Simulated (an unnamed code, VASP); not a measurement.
# Two plane-wave programs on CaMg2As6

```
CELL_PARAMETERS angstrom
0.00000 4.75214 4.75214
4.75214 0.00000 4.75214
4.75214 4.75214 0.00000
ATOMIC_POSITIONS crystal
Ca 0.00000 0.00000 0.00000
Mg 0.75000 0.75000 0.75000
Mg 0.25000 0.25000 0.25000
As 0.69996 0.30004 0.69996
As 0.30004 0.30004 0.69996
As 0.69996 0.69996 0.30004
As 0.30004 0.69996 0.30004
As 0.30004 0.69996 0.69996
As 0.69996 0.30004 0.30004
```

Change from the starting cell: species swapped into the K2MoCl6 type (Fm-3m, No. 225).

Alike in both runs: functional PBE; k mesh 8 × 8 × 8; occupations gaussian, width 0.1 eV; no spin polarisation.

The unnamed code relaxed the structure, and its values are those at the end. VASP's run is a single point on that final structure, the one shown.

|  | VASP | unnamed code |
| --- | --- | --- |
| version | VASP 6.6.1 | unnamed code |
| potentials or method | VASP PAW PBE potentials, release 64 (Ca_sv, Mg, As) | scalar-relativistic, plane waves, PAW |
| plane-wave cutoff (eV) | 520 | 420 |
| valence electrons in the cell | 44 | 120 |

|  | VASP | unnamed code | unnamed code less VASP |
| --- | --- | --- | --- |
| gap on the k mesh at the Fermi level (eV) | none | none | - |
| pressure (GPa) | 0.1 | 0.0 | -0.13 |
| rms of the force components (eV/Å) | 0.012 | 0.000 | -0.0112 |

A gap of «none» marks a metal or a gap that the smearing closes. VASP's potentials hold 44 valence electrons a cell and the unnamed code's 120, so a difference there can come from the potentials and not from the codes.

Cost of the runs:

|  | unnamed code | VASP |
| --- | --- | --- |
| wall time | 115 s | not given |
| run on | 1 thread | 1 core |
| processor | Arm Neoverse V1 | Intel Xeon Platinum 8488C (Sapphire Rapids) |
| launch command | `dft run input.yaml --threads 1 --pin off --max-ram 2048MiB --backend cpu --events-out ev --progress --plain --runs-dir out` | `mpirun -np 1 vasp_std > vasp.out` |

Each run was timed once on a host shared with other jobs, which can slow it. The unnamed code's time covers its whole relaxation, of 4 steps. The unnamed code was a development build.
